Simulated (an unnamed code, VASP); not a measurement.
One calculation of ZrO2, two programs

Contents of POSCAR:

```
ZrO2
1.0
    3.6010285391      0.0000000000      0.0000000000
    0.0000000000      3.6010285391      0.0000000000
    0.0000000000      0.0000000000      5.3839746089
Zr O
2 4
Direct
    0.0000000000      0.0000000000      0.0000000000
    0.5000000000      0.5000000000      0.5000000000
    0.0000000000      0.5000000000      0.3120932454
    0.0000000000      0.5000000000      0.8120932454
    0.5000000000      0.0000000000      0.6879067546
    0.5000000000      0.0000000000      0.1879067546
```

File INCAR.step1:

```
ALGO = Normal
EDIFF = 1E-5
ENCUT = 660
GGA = PE
GGA_COMPAT = F
ISMEAR = 0
LASPH = T
LCHARG = F
LREAL = F
LWAVE = T
NBANDS = 33
NELM = 120
PREC = Accurate
SIGMA = 0.01
```

INCAR.step2

```
ALGO = Normal
EDIFF = 1E-6
ENCUT = 660
GGA_COMPAT = F
ISIF = 2
ISMEAR = 0
ISTART = 1
LASPH = T
LCHARG = F
LMIXTAU = T
LREAL = F
LWAVE = F
METAGGA = R2SCAN
NBANDS = 33
NELM = 120
PREC = Accurate
SIGMA = 0.01
```

Contents of KPOINTS:

```
k-points
0
Gamma
  8 8 6
```

Input for the unnamed code:

```yaml
crystal:
  lattice:
    - [3.6010285391, 0.0, 0.0]
    - [0.0, 3.6010285391, 0.0]
    - [0.0, 0.0, 5.3839746089]
  atoms:
    - { symbol: Zr, position: [0.0, 0.0, 0.0] }
    - { symbol: Zr, position: [0.5, 0.5, 0.5] }
    - { symbol: O, position: [0.0, 0.5, 0.3120932454] }
    - { symbol: O, position: [0.0, 0.5, 0.8120932454] }
    - { symbol: O, position: [0.5, 0.0, 0.6879067546] }
    - { symbol: O, position: [0.5, 0.0, 0.1879067546] }
kpoints:
  mp_grid: { grid: [8, 8, 6] }
  band_path:
    path:
      - [0.0, 0.0, 0.0]
      - [0.0, 0.5, 0.0]
      - [0.5, 0.5, 0.0]
      - [0.0, 0.0, 0.5]
      - [0.0, 0.5, 0.5]
      - [0.5, 0.5, 0.5]
    npoints: 1
hamiltonian:
  xc: r2scan
scf:
  occupations: { method: fixed }
  n_extra_bands: 5
output:
  forces: true
  stress: true
  eigenvalues: true
  write_density: true
  write_potential: true
  elf: true
  volumetric_format: npy
```

Change from the starting cell: uniaxial_z strain +3.0%.

Alike in both runs: task single point; functional r2SCAN; k mesh 8 × 8 × 6; no spin polarisation.

|  | VASP | unnamed code |
| --- | --- | --- |
| version | VASP 6.6.1 | unnamed code |
| potentials or method | VASP PAW PBE potentials, release 64 (Zr_sv, O) | plane waves, PAW |
| plane-wave cutoff (eV) | 660 | 500 |
| occupations | gaussian, width 0.01 eV | fixed |
| valence electrons in the cell | 48 | 48 |

|  | VASP | unnamed code | unnamed code less VASP |
| --- | --- | --- | --- |
| gap on the k mesh at the Fermi level (eV) | 4.68 | 4.69 | +0.012 |
| pressure (GPa) | -3.5 | -3.6 | -0.09 |
| traceless stress, the component that is largest in VASP (GPa) | -4.06 | -3.95 | +0.105 |
| rms of the force components (eV/Å) | 0.011 | 0.002 | -0.0093 |

VASP's potentials were made for PBE, not for r2SCAN. Atom by atom the forces differ by 0.013 eV/Å (rms over components).

How long it took:

|  | unnamed code | VASP |
| --- | --- | --- |
| wall time | 6.7 s | not given |
| run on | 2 threads | 1 core |
| processor | AMD EPYC 7R13 (Zen 3) | virtual AMD Turin |
| launch command | `dft run input.yaml --threads 2 --pin off --max-ram 20275MiB --backend cpu --events-out ev --progress --plain --runs-dir out` | `mpirun -np 1 vasp_std > vasp.out` |

Each run was timed once on a shared host, so it is rough. A time includes anything else that the run computed. The unnamed code was a development build.
